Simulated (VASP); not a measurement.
Set up this calculation in VASP 6.6.1, as the native input.

```
Task                   : single point
Functional             : PBEsol
Potentials or basis    : VASP PAW PBE potentials, release 64 (Pa, B)
Cutoff                 : 520 eV
k mesh                 : 6 × 6 × 6
Occupations            : gaussian, width 0.05 eV
Spin                   : collinear spin
Starting moments       : [0.05, 0.05, 0.0, 0.0] μB
Dipole correction      : no
Further INCAR settings : ALGO = Normal; EDIFF = 1e-07; NBANDS = 28
```

The structure of PaB lies in POSCAR:

```
PaB
1.0
    1.7053352905     -6.5837406786      0.0000000000
    1.7053352905      6.5837406786      0.0000000000
    0.0000000000      0.0000000000      3.1619279811
Pa B
2 2
Direct
    0.8759702191      0.1240297809      0.2500000000
    0.1240297809      0.8759702191      0.7500000000
    0.5272561950      0.4727438050      0.2500000000
    0.4727438050      0.5272561950      0.7500000000
```

These files were run (other wordings do the same):

INCAR

```
SYSTEM = PaB
  PREC = Accurate
  ENCUT = 520
  EDIFF = 1E-7
  ISMEAR = 0
  SIGMA = 0.05
  LREAL = .False.
  LASPH = .True.
  NELM = 150
  ALGO = Normal
  ISIF = 2
  LWAVE = .False.
  LCHARG = .False.
  ISPIN = 2
  MAGMOM = 0.05 0.05 0 0
  LORBIT = 11
  LMAXMIX = 6
  GGA = PS
  NBANDS = 28
```

KPOINTS

```
regular mesh
0
Gamma
  6 6 6
  0 0 0
```

Potentials or basis: VASP PAW PBE potentials, release 64 (Pa, B).

Command:

```bash
$ cat potpaw_PBE.64/Pa/POTCAR potpaw_PBE.64/B/POTCAR > POTCAR
$ mpirun -np 1 vasp_std > vasp.out
```

Results of the run:

```yaml
Pressure: -6.1 GPa
Largest_force: 0.040 eV/Å
Band_gap_on_the_k_mesh: zero (filled and empty bands overlap)
Net_moment: 0.01 μB per cell
Valence_electrons_inside_the_program's_atomic_spheres: Pa 10.85; B 1.92
```

Caveat: the cell stands under tension; the PAW data sets were made with another functional, which shifts forces and pressure a little; spin-orbit coupling is left out, which moves the levels of the heavy elements.

Run time: 5.3 min on 1 thread of AMD EPYC 9R45 (Zen 5) (shared host), peak memory 0.38 GiB.
